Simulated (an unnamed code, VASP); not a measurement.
Two plane-wave programs on CsPbCl3

Contents of INCAR:

```
SYSTEM = CsPbCl3
PREC = Accurate
ENCUT = 520
EDIFF = 1E-6
ISMEAR = -1
SIGMA = 0.1
LREAL = .False.
LASPH = .True.
NELM = 150
ALGO = Normal
ISIF = 2
LWAVE = .False.
LCHARG = .True.
MAGMOM = 0 0 0 0 0 0 0 0 0 0 0 0 0 0 0
LORBIT = 11
LSORBIT = .True.
GGA_COMPAT = .False.
LORBMOM = .True.
GGA = PE
LVHAR = .True.
NBANDS = 59
```

Contents of KPOINTS:

```
Automatic mesh
0
Gamma
  6 6 6
  0 0 0
```

POSCAR

```
CsPbCl3
1.0
    5.4301230000      0.0000000000      0.0000000000
    0.0000000000      5.4301230000      0.0000000000
    0.0000000000      0.0000000000      5.4301230000
Pb Cl Cs
1 3 1
Direct
    0.0000000000      0.0000000000      0.0000000000
    0.5000000000      0.0000000000      0.0000000000
    0.0000000000      0.5000000000      0.0000000000
    0.0000000000      0.0000000000      0.5000000000
    0.5000000000      0.5000000000      0.5000000000
```

Input for the unnamed code:

```yaml
crystal:
  lattice:
    - [5.430123, 0.0, 0.0]
    - [0.0, 5.430123, 0.0]
    - [0.0, 0.0, 5.430123]
  atoms:
    - { symbol: Pb, position: [0.0, 0.0, 0.0] }
    - { symbol: Cl, position: [0.5, 0.0, 0.0] }
    - { symbol: Cl, position: [0.0, 0.5, 0.0] }
    - { symbol: Cl, position: [0.0, 0.0, 0.5] }
    - { symbol: Cs, position: [0.5, 0.5, 0.5] }
  symmetry: { tolerance: 0.0003 }
kpoints:
  mp_grid: { grid: [6, 6, 6], shift: [0, 0, 0] }
  band_path:
    path:
      - [0.0, 0.0, 0.0]
      - [0.0, 0.5, 0.0]
      - [0.5, 0.5, 0.0]
      - [0.0, 0.0, 0.0]
      - [0.5, 0.5, 0.5]
      - [0.0, 0.5, 0.0]
      - [0.5, 0.5, 0.5]
      - [0.5, 0.5, 0.0]
    npoints: 10
magnetization:
  noncollinear: true
  spin_orbit: true
scf:
  occupations: { method: fermi_dirac }
  lower_state_search: "off"
  max_iter: 200
hamiltonian:
  pseudopotentials: { kind: paw_fr }
  xc: pbe
basis:
  ecutwfc: 420
  fft_grid_basis: typed
output:
  forces: true
  stress: true
  eigenvalues: true
  bader: true
  populations: true
  elf: true
  write_potential: true
  volumetric_format: npy
  dos:
    e_range: [-12, 8]
    de: 0.05
    projected: { site_lists: { Cl: [Cl], Cs: [Cs], Pb: [Pb] } }
    method: { smearing: { sigma: 0.1, scheme: gaussian } }
  write_density: true
checkpoint:
  read: saved_state
```

Alike in both runs: task single point; functional PBE; k mesh 6 × 6 × 6; non-collinear spin, spin-orbit coupling.

|  | VASP | unnamed code |
| --- | --- | --- |
| version | VASP 6.6.1 | unnamed code |
| potentials or method | VASP PAW PBE potentials, release 64 (Pb_d, Cl, Cs_sv) | PAW plane waves |
| plane-wave cutoff (eV) | 520 | 420 |
| occupations | fermi-dirac, width 0.1 eV | fermi-dirac |
| valence electrons in the cell | 44 | 44 |

|  | VASP | unnamed code | unnamed code less VASP |
| --- | --- | --- | --- |
| pressure (GPa) | 5.0 | 5.0 | 0.00 |

Time and hardware:

|  | unnamed code | VASP |
| --- | --- | --- |
| wall time | 50 s | not given |
| run on | 2 threads | 1 core |
| processor | Intel Xeon 6975P-C (Granite Rapids) | Intel Xeon Platinum 8488C (Sapphire Rapids) |
| launch command | `dft run input.yaml --threads 2 --pin off --max-ram 5120MiB --backend cpu --events-out ev --progress --plain --runs-dir out` | `mpirun -np 1 vasp_ncl > vasp.out` |

Each run was timed once on a host shared with other jobs, which can slow it. A time includes anything else that the run computed. The unnamed code was a development build. These times show the scale of the cost.
